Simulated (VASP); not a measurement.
# ReP4Au3 (F-43m) in VASP: further runs

ReP4Au3 is run at these levels: PBE; tasks: single point.

Program: VASP 6.6.1. These are calculated values, not measurements. Logs are shortened: lines on timing, memory, paths and dates and some standing lists are left out, and cuts for length are marked.

**1. The cell of the first run**

Symmetry: F-43m, No. 216, cubic system. The conventional cell has a = 10.468 Å, b = 10.468 Å, c = 10.468 Å, α = 90.00°, β = 90.00°, γ = 90.00°. Within 5.7 Å of Re (site symmetry -43m) lie 12 P at 4.34 Å and 14 Au at 4.53 to 5.23 Å. Within 3.0 Å of P (site symmetry 3m) lie 2 Au at 2.27 Å. Au (site symmetry -43m) has 4 P at 2.27 Å within 3.0 Å. Within 3.0 Å of Au (site symmetry -43m) lie 4 P at 2.27 Å. Au (site symmetry -43m) has 12 P at 4.34 Å and 4 Re at 4.53 Å and 10 Au at 4.53 to 5.23 Å within 5.7 Å.

The cell was generated, and may not be a known phase.

**2. Single point, PBE**

INCAR reads:

```
SYSTEM = ReP4Au3
ALGO = Normal
EDIFF = 1E-6
ENCUT = 600
GGA = PE
GGA_COMPAT = .FALSE.
ISIF = 2
ISMEAR = 0
LASPH = .TRUE.
LCHARG = .TRUE.
LELF = .TRUE.
LREAL = .FALSE.
LVHAR = .TRUE.
LWAVE = .FALSE.
NBANDS = 40
NELM = 120
PREC = Accurate
SIGMA = 0.2
```

KPOINTS reads:

```
k-points
0
G
  3 3 3
  0 0 0
```

POSCAR reads:

```
ReP4Au3
1.0
    0.0000000000      5.2337852608      5.2337852608
    5.2337852608      0.0000000000      5.2337852608
    5.2337852608      5.2337852608      0.0000000000
Re P Au
1 4 3
Direct
    0.2500000000      0.2500000000      0.2500000000
    0.6249989114      0.6249989114      0.6249989114
    0.6249989114      0.6249989114      0.1250032657
    0.6249989114      0.1250032657      0.6249989114
    0.1250032657      0.6249989114      0.6249989114
    0.7500000000      0.7500000000      0.7500000000
    0.5000000000      0.5000000000      0.5000000000
    0.0000000000      0.0000000000      0.0000000000
```

Potentials or basis: VASP PAW PBE potentials, release 64 (Re, P, Au).

Launch:

```console
cat potpaw_PBE.64/Re/POTCAR potpaw_PBE.64/P/POTCAR potpaw_PBE.64/Au/POTCAR > POTCAR
mpirun -np 1 vasp_std > vasp.out
```

OUTCAR:

```text
SYSTEM = ReP4Au3
   EDIFF = 1E-6
   ENCUT = 600
   GGA = PE
   ISIF = 2
   ISMEAR = 0
   LASPH = .TRUE.
   LREAL = .FALSE.
   NELM = 120
   PREC = Accurate

 ion  position               nearest neighbor table
   1  0.250  0.250  0.250-
   2  0.625  0.625  0.625-   7 2.27   6 2.27
   3  0.625  0.625  0.125-   7 2.27   6 2.27
   4  0.625  0.125  0.625-   7 2.27   6 2.27
   5  0.125  0.625  0.625-   7 2.27   6 2.27
   6  0.750  0.750  0.750-   3 2.27   4 2.27   5 2.27   2 2.27
   7  0.500  0.500  0.500-   2 2.27   3 2.27   4 2.27   5 2.27
   8  0.000  0.000  0.000-

  LATTYP: Found a face centered cubic cell.
 ALAT       =    10.4675705216

  Lattice vectors:

 A1 = (   0.0000000000,   5.2337852608,   5.2337852608)
 A2 = (   5.2337852608,   0.0000000000,   5.2337852608)
 A3 = (   5.2337852608,   5.2337852608,   0.0000000000)

Analysis of symmetry for initial positions (statically):
=====================================================================
 Subroutine PRICEL returns:
 Original cell was already a primitive cell.

 Routine SETGRP: Setting up the symmetry group for a
 face centered cubic supercell.

 Subroutine GETGRP returns: Found 24 space group operations
 (whereof 24 operations were pure point group operations)
 out of a pool of 48 trial point group operations.

The static configuration has the point symmetry T_d .

Analysis of symmetry for dynamics (positions and initial velocities):
=====================================================================
 Subroutine PRICEL returns:
 Original cell was already a primitive cell.

 Routine SETGRP: Setting up the symmetry group for a
 face centered cubic supercell.

 Subroutine GETGRP returns: Found 24 space group operations
 (whereof 24 operations were pure point group operations)
 out of a pool of 48 trial point group operations.

The dynamic configuration has the point symmetry T_d .

 Subroutine INISYM returns: Found 24 space group operations
 (whereof 24 operations are pure point group operations),
 and found     1 'primitive' translations

----------------------------------------------------------------------------------------

                                     Primitive cell

  volume of cell :     286.7330

  direct lattice vectors                    reciprocal lattice vectors
     0.000000000  5.233785261  5.233785261    -0.095533151  0.095533151  0.095533151
     5.233785261  0.000000000  5.233785261     0.095533151 -0.095533151  0.095533151
     5.233785261  5.233785261  0.000000000     0.095533151  0.095533151 -0.095533151

  length of vectors
     7.401690098  7.401690098  7.401690098     0.165468272  0.165468272  0.165468272

  position of ions in fractional coordinates (direct lattice)
     0.250000000  0.250000000  0.250000000
     0.624998911  0.624998911  0.624998911
     0.624998911  0.624998911  0.125003266
     0.624998911  0.125003266  0.624998911
     0.125003266  0.624998911  0.624998911
     0.750000000  0.750000000  0.750000000
     0.500000000  0.500000000  0.500000000
     0.000000000  0.000000000  0.000000000

  ion indices of the primitive-cell ions
   primitive index   ion index
                 1           1
                 2           2
                 3           3
                 4           4
                 5           5
                 6           6
                 7           7
                 8           8

----------------------------------------------------------------------------------------

 KPOINTS: k-points

Automatic generation of k-mesh.
 Grid dimensions read from file:
 generate k-points for:    3    3    3

 Generating k-lattice:

  Cartesian coordinates                     Fractional coordinates (reciprocal lattice)
    -0.031844384  0.031844384  0.031844384     0.333333333  0.000000000  0.000000000
     0.031844384 -0.031844384  0.031844384     0.000000000  0.333333333  0.000000000
     0.031844384  0.031844384 -0.031844384     0.000000000  0.000000000  0.333333333

  Length of vectors
     0.055156091  0.055156091  0.055156091

  Shift w.r.t. Gamma in fractional coordinates (k-lattice)
     0.000000000  0.000000000  0.000000000

 Subroutine IBZKPT returns following result:
 ===========================================

 Found      4 irreducible k-points:

 Following reciprocal coordinates:
            Coordinates               Weight
  0.000000  0.000000  0.000000      1.000000
  0.333333  0.000000  0.000000      8.000000
  0.333333  0.333333  0.000000      6.000000
 -0.333333  0.333333  0.000000     12.000000
   k-points           NKPTS =      4   k-points in BZ     NKDIM =      4   number of bands    NBANDS=     40
   number of dos      NEDOS =    301   number of ions     NIONS =      8
   total plane-waves  NPLWV = 216000
   dimension x,y,z NGX =    60 NGY =   60 NGZ =   60
   dimension x,y,z NGXF=   120 NGYF=  120 NGZF=  120
   ions per type =               1   4   3
   NGX,Y,Z   is equivalent  to a cutoff of  13.48, 13.48, 13.48 a.u.
   NGXF,Y,Z  is equivalent  to a cutoff of  26.95, 26.95, 26.95 a.u.
 SYSTEM =  ReP4Au3
   PREC   = accura    normal or accurate (medium, high low for compatibility)
   ISTART =      0    job   : 0-new  1-cont  2-samecut
   ICHARG =      2    charge: 1-file 2-atom 10-const
   ISPIN  =      1    spin polarized calculation?
   LNONCOLLINEAR =      F non collinear calculations
   LSORBIT =      F    spin-orbit coupling
   LASPH  =      T    aspherical Exc in radial PAW
   ENCUT  =  600.0 eV  44.10 Ry    6.64 a.u.  14.78 14.78 14.78*2*pi/ulx,y,z
   NELM   =    120;   NELMIN=  2; NELMDL= -5     # of ELM steps
   EDIFF  = 0.1E-05   stopping-criterion for ELM
   LREAL  =      F    real-space projection
   EDIFFG = 0.1E-04   stopping-criterion for IOM
   NSW    =      0    number of steps for IOM
   IBRION =     -1    ionic relax: 0-MD 1-quasi-New 2-CG
   NFREE  =      0    steps in history (QN), initial steepest desc. (CG)
   ISIF   =      2    stress and relaxation
   ISYM   =      2    0-nonsym 1-usesym 2-fastsym
   POTIM  = 0.5000    time-step for ionic-motion
   TEBEG  =    0.0;   TEEND  =   0.0 temperature during run
   PSTRESS=    0.0 pullay stress
   NELECT =      60.0000    total number of electrons
   NUPDOWN=      -1.0000    fix difference up-down
   EMIN   =  10.00;   EMAX   =-10.00  energy-range for DOS
   EFERMI =   0.00;   METHOD = LEGACY
   ISMEAR =     0;   SIGMA  =   0.20  broadening in eV -4-tet -1-fermi 0-gaus
   EFERMI_NEDOS =   21; number of points for ismear=-14 and -15
   IALGO  =     38    algorithm
   IMIX   =      4    mixing-type and parameters
     AMIX     =   0.40;   BMIX     =  1.00
     AMIX_MAG =   1.60;   BMIX_MAG =  1.00
  volume/ion in A,a.u.               =      35.84       241.87
  Fermi-wavevector in a.u.,A,eV,Ry     =   0.971925  1.836672 12.852579  0.944638
  Thomas-Fermi vector in A             =   2.102182
   LORBIT       =      0    0 simple, 1 ext, 2 COOP (PROOUT), +10 PAW based schemes
   GGA     = PE    functional components
   LHFCALC =     F    Hartree Fock is set to
   AEXX    =    0.0000 exact exchange contribution
   IVDW    =     0    specifies the selected vdW correction
   LEPSILON=     F    determine dielectric tensor
   LRPA    =     F    only Hartree local field effects (RPA)
 non-spin polarized calculation
 Gauss-broadening in eV      SIGMA  =   0.20
  energy-cutoff  :      600.00
  volume of cell :      286.73
 maximum number of plane-waves:      9577
   NGX = 29   NGY = 29   NGZ = 29

 number of electron      59.9999999 magnetization

 Free energy of the ion-electron system (eV)
  ---------------------------------------------------
  ext. energy  EPLUGINS =         0.00000000
  ---------------------------------------------------
  free energy    TOTEN  =       -22.87139172 eV

  energy without entropy =      -22.36151477  energy(sigma->0) =      -22.61645325

 E-fermi :   1.1004     XC(G=0):  -7.8865

 val. band max:        1.0945641631   @ k =   0.0000   0.0000   0.0000
 cond. band min:       1.1258085815   @ k =   0.3333   0.3333   0.0000
 fundamental gap:      0.0312444184
 Fermi energy:         1.1004129216

 k-point     1 :       0.0000    0.0000    0.0000
  band No.  band energies     occupation
      1     -10.5387      2.00000
      2      -9.4491      2.00000
      3      -9.4491      2.00000
      4      -9.4491      2.00000
      5      -6.0082      2.00000
      6      -5.9894      2.00000
[... 32 lines left out ...]
     39       3.5643      0.00000
     40       4.4660      0.00000

 k-point     2 :       0.3333    0.0000    0.0000
  band No.  band energies     occupation
      1     -10.3870      2.00000
      2      -9.6796      2.00000
      3      -9.4490      2.00000
      4      -9.4490      2.00000
      5      -6.0093      2.00000
      6      -5.9767      2.00000
[... 32 lines left out ...]
     39       4.8303      0.00000
     40       5.1094      0.00000

 k-point     3 :       0.3333    0.3333    0.0000
  band No.  band energies     occupation
      1     -10.3120      2.00000
      2      -9.7795      2.00000
      3      -9.4489      2.00000
      4      -9.4489      2.00000
      5      -5.9983      2.00000
      6      -5.9873      2.00000
[... 32 lines left out ...]
     39       5.0414      0.00000
     40       5.0414      0.00000

 k-point     4 :      -0.3333    0.3333    0.0000
  band No.  band energies     occupation
      1     -10.1899      2.00000
      2      -9.9257      2.00000
      3      -9.4492      2.00000
      4      -9.4488      2.00000
      5      -5.9987      2.00000
      6      -5.9755      2.00000
[... 32 lines left out ...]
     39       4.4703      0.00000
     40       5.4531      0.00000

------------------------ aborting loop because EDIFF is reached ----------------------------------------

  FORCE on cell =-STRESS in cart. coord.  units (eV):
  Direction    XX          YY          ZZ          XY          YZ          ZX
  --------------------------------------------------------------------------------------
  -------------------------------------------------------------------------------------
  Total        0.7811493      0.7811493      0.7811493      0.0000000     -0.0000000      0.0000000
  in kB        4.3648260      4.3648260      4.3648260      0.0000000     -0.0000000      0.0000000
  external PRESSURE =       4.3648260 kB  Pullay stress =       0.0000000 kB

 VOLUME and BASIS-vectors are now :
 -----------------------------------------------------------------------------
  energy-cutoff  :      600.00
  volume of cell :      286.73
      direct lattice vectors                 reciprocal lattice vectors
     0.000000000  5.233785261  5.233785261    -0.095533151  0.095533151  0.095533151
     5.233785261  0.000000000  5.233785261     0.095533151 -0.095533151  0.095533151
     5.233785261  5.233785261  0.000000000     0.095533151  0.095533151 -0.095533151

 POSITION                                       TOTAL-FORCE (eV/Angst)
 -----------------------------------------------------------------------------------
      2.61689      2.61689      2.61689         0.000000      0.000000     -0.000000
      6.54222      6.54222      6.54222         0.000523      0.000523      0.000523
      3.92535      3.92535      6.54222        -0.000523     -0.000523      0.000523
      3.92535      6.54222      3.92535        -0.000523      0.000523     -0.000523
      6.54222      3.92535      3.92535         0.000523     -0.000523     -0.000523
      7.85068      7.85068      7.85068         0.000000      0.000000      0.000000
      5.23379      5.23379      5.23379         0.000000      0.000000      0.000000
      0.00000      0.00000      0.00000         0.000000      0.000000     -0.000000
 -----------------------------------------------------------------------------------
    total drift:                                0.000000      0.000000      0.000000

  FREE ENERGIE OF THE ION-ELECTRON SYSTEM (eV)
  ---------------------------------------------------
  free  energy   TOTEN  =       -22.8713917178 eV

  energy  without entropy=      -22.3615147743  energy(sigma->0) =      -22.61645325
```

Wall time 2.6 min (1 thread of Intel Xeon (Emerald Rapids), shared host); peak memory 0.51 GiB.

What came out:

```yaml
Free_energy: -22.8714 eV
Pressure: 0.4 GPa
Band_gap_on_the_k_mesh: zero (bands 30 and 31 overlap by 0.14 eV)
```

Levels at points of the mesh, in eV from the Fermi level:
| k point | band 27 | band 28 | band 29 | band 30 | band 31 | band 32 |
| --- | --- | --- | --- | --- | --- | --- |
| (0.00, 0.00, 0.00) | -0.01 | -0.01 | -0.01 | 0.10 | 0.10 | 0.10 |

Caveat: spin-orbit coupling is left out, which moves the levels of the heavy elements.

**3. Single point, PBE**

This run uses another cell than the first one, of 35.22 Å³/atom.

INCAR reads:

```
SYSTEM = ReP4Au3
ALGO     = Normal         ! electronic algorithm
EDIFF    = 1E-6           ! SCF threshold, eV
ENCUT    = 600            ! plane-wave cutoff, eV
GGA      = PE             ! functional
GGA_COMPAT= .FALSE.      
ISIF     = 2              ! what is computed and relaxed
ISMEAR   = 0              ! smearing method
LASPH    = .TRUE.         ! aspherical terms in the spheres
LCHARG   = .FALSE.        ! write CHGCAR
LREAL    = .FALSE.        ! projectors in reciprocal space
LWAVE    = .FALSE.        ! write WAVECAR
NBANDS   = 40             ! bands
NELM     = 120            ! most SCF steps
PREC     = Accurate       ! precision mode
SIGMA    = 0.2            ! smearing width, eV
```

KPOINTS is that of step 2.

POSCAR reads:

```
ReP4Au3
1.0
    0.0000000000      5.2034127878      5.2034127878
    5.2034127878      0.0000000000      5.2034127878
    5.2034127878      5.2034127878      0.0000000000
Re P Au
1 4 3
Direct
    0.7500000000      0.7500000000      0.7500000000
    0.6292524056      0.6292524056      0.6292524056
    0.6292524056      0.6292524056      0.1122427833
    0.6292524056      0.1122427833      0.6292524056
    0.1122427833      0.6292524056      0.6292524056
    0.5000000000      0.5000000000      0.5000000000
    0.2500000000      0.2500000000      0.2500000000
    0.0000000000      0.0000000000      0.0000000000
```

Potentials or basis: VASP PAW PBE potentials, release 64 (Re, P, Au).

Launch:

```console
cat potpaw_PBE.64/Re/POTCAR potpaw_PBE.64/P/POTCAR potpaw_PBE.64/Au/POTCAR > POTCAR
mpirun -np 1 vasp_std > vasp.out
```

It took 1.8 min on 1 thread of Intel Xeon (Emerald Rapids), shared host; peak memory 0.51 GiB.

It converged, with:

```yaml
Free_energy: -33.6644 eV
Pressure: 0.1 GPa
Largest_force: 0.105 eV/Å
Band_gap_on_the_k_mesh: zero (bands 30 and 31 overlap by 0.03 eV)
```

Forces on the atoms (eV/Å):
```
Re   0.000  0.000  0.000
P   -0.061 -0.061 -0.061
P    0.061  0.061 -0.061
P    0.061 -0.061  0.061
P   -0.061  0.061  0.061
Au   0.000  0.000  0.000
Au   0.000  0.000  0.000
Au   0.000  0.000  0.000
```

Levels at points of the mesh, in eV from the Fermi level:
| k point | band 25 | band 26 | band 27 | band 28 | band 29 | band 30 | band 31 | band 32 | band 33 | band 34 |
| --- | --- | --- | --- | --- | --- | --- | --- | --- | --- | --- |
| (0.00, 0.00, 0.00) | -1.19 | -1.15 | -1.15 | -1.15 | -1.05 | 0.07 | 0.07 | 0.07 | 0.52 | 1.81 |

Caveat: spin-orbit coupling is left out, which moves the levels of the heavy elements.

The gap in the log of VASP goes by the Fermi energy; the results here count the filled bands.